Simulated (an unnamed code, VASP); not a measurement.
**One calculation of SnSe2, two programs**

```
CELL_PARAMETERS angstrom
3.81100 0.00000 0.00000
-1.90550 3.30042 0.00000
0.00000 0.00000 6.13700
ATOMIC_POSITIONS crystal
Sn 0.00000 0.00000 0.00000
Se 0.33333 0.66667 0.25000
Se 0.66667 0.33333 0.75000
```

Alike in both runs: task relaxation of cell and atoms; functional PBE; k mesh 6 × 6 × 4; occupations gaussian, width 0.1 eV; no spin polarisation.

|  | VASP | unnamed code |
| --- | --- | --- |
| version | VASP 6.6.1 | unnamed code |
| potentials or method | VASP PAW PBE potentials, release 64 (Sn_d, Se) | scalar-relativistic, plane waves, PAW |
| plane-wave cutoff (eV) | 600 | 420 |
| valence electrons in the cell | 26 | 46 |

|  | VASP | unnamed code | unnamed code less VASP |
| --- | --- | --- | --- |
| gap on the k mesh at the Fermi level, each at its own relaxed structure (eV) | 0.71 | 0.71 | 0.000 |
| relaxed volume (Å³/atom) | 29.19 | 29.43 | +0.243 |
| relaxed length of the cell vector where the two differ most in proportion (Å) | 6.704 | 6.786 | +0.0823 |

VASP's potentials hold 26 valence electrons a cell and the unnamed code's 46, so a difference there can come from the potentials and not from the codes.

How long it took:

|  | VASP | unnamed code |
| --- | --- | --- |
| wall time | not given | 10 s |
| run on | 1 core | 1 thread |
| processor | Intel Xeon 6975P-C (Granite Rapids) | AMD EPYC 9R45 (Zen 5) |
| launch command | `mpirun -np 1 vasp_std > vasp.out` | `dft run input.yaml --threads 1 --pin off --max-ram 2560MiB --backend cpu --events-out ev --progress --plain --runs-dir out` |

Each time is that of a single run on a shared host, so it is rough. The unnamed code's time covers its whole relaxation, of 7 steps. The unnamed code was a development build.
